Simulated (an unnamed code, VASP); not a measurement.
# HgTe in VASP and in the unnamed code

The input INCAR:

```
PREC     = Accurate       # precision mode
ENCUT    = 500            # plane-wave cutoff, eV
EDIFF    = 1E-6           # SCF threshold, eV
ISMEAR   = 0              # smearing method
SIGMA    = 0.1            # smearing width, eV
LREAL    = F              # projectors in reciprocal space
LASPH    = T              # aspherical terms in the spheres
NELM     = 120            # most SCF steps
ALGO     = Normal         # electronic algorithm
ISIF     = 2              # what is computed and relaxed
LWAVE    = F              # write WAVECAR
LCHARG   = F              # write CHGCAR
GGA      = PE             # functional
NBANDS   = 16             # bands
GGA_COMPAT= F
```

KPOINTS

```
Automatic mesh
0
Gamma
  6 6 6
```

Contents of POSCAR:

```
HgTe
1.0
    0.0000000000      2.9118626790      2.9118626790
    2.9118626790      0.0000000000      2.9118626790
    2.9118626790      2.9118626790      0.0000000000
Hg Te
1 1
Direct
    0.0000000000      0.0000000000      0.0000000000
    0.5000000000      0.5000000000      0.5000000000
```

Input for the unnamed code:

```yaml
crystal:
  lattice:
    - [0.0, 2.911862679, 2.911862679]
    - [2.911862679, 0.0, 2.911862679]
    - [2.911862679, 2.911862679, 0.0]
  atoms:
    - { symbol: Hg, position: [0.0, 0.0, 0.0] }
    - { symbol: Te, position: [0.5, 0.5, 0.5] }
basis:
  ecutwfc: 420
kpoints:
  mp_grid: { grid: [6, 6, 6] }
hamiltonian:
  xc: pbe
scf:
  occupations: { method: gaussian, width: 0.1 }
output:
  forces: true
  stress: true
  eigenvalues: true
```

Alike in both runs: task single point; functional PBE; k mesh 6 × 6 × 6; occupations gaussian, width 0.1 eV; no spin polarisation.

|  | VASP | unnamed code |
| --- | --- | --- |
| version | VASP 6.6.1 | unnamed code |
| potentials or method | VASP PAW PBE potentials, release 64 (Hg, Te) | scalar-relativistic, plane waves, PAW |
| plane-wave cutoff (eV) | 500 | 420 |
| valence electrons in the cell | 18 | 36 |

VASP gave:

| Quantity | Value |
| --- | --- |
| gap on the k mesh at the Fermi level (eV) | none |
| pressure (GPa) | 11.7 |

**Question.** What did the unnamed code give for the same quantities?

**Answer.** gap on the k mesh at the Fermi level (eV): none; pressure (GPa): 11.4.

A gap of «none» marks a metal or a gap that the smearing closes. With one functional, cell and mesh, what is left measures potentials, basis and numerics. VASP's potentials hold 18 valence electrons a cell and the unnamed code's 36, so a difference there can come from the potentials and not from the codes.

Spin-orbit coupling is off throughout.
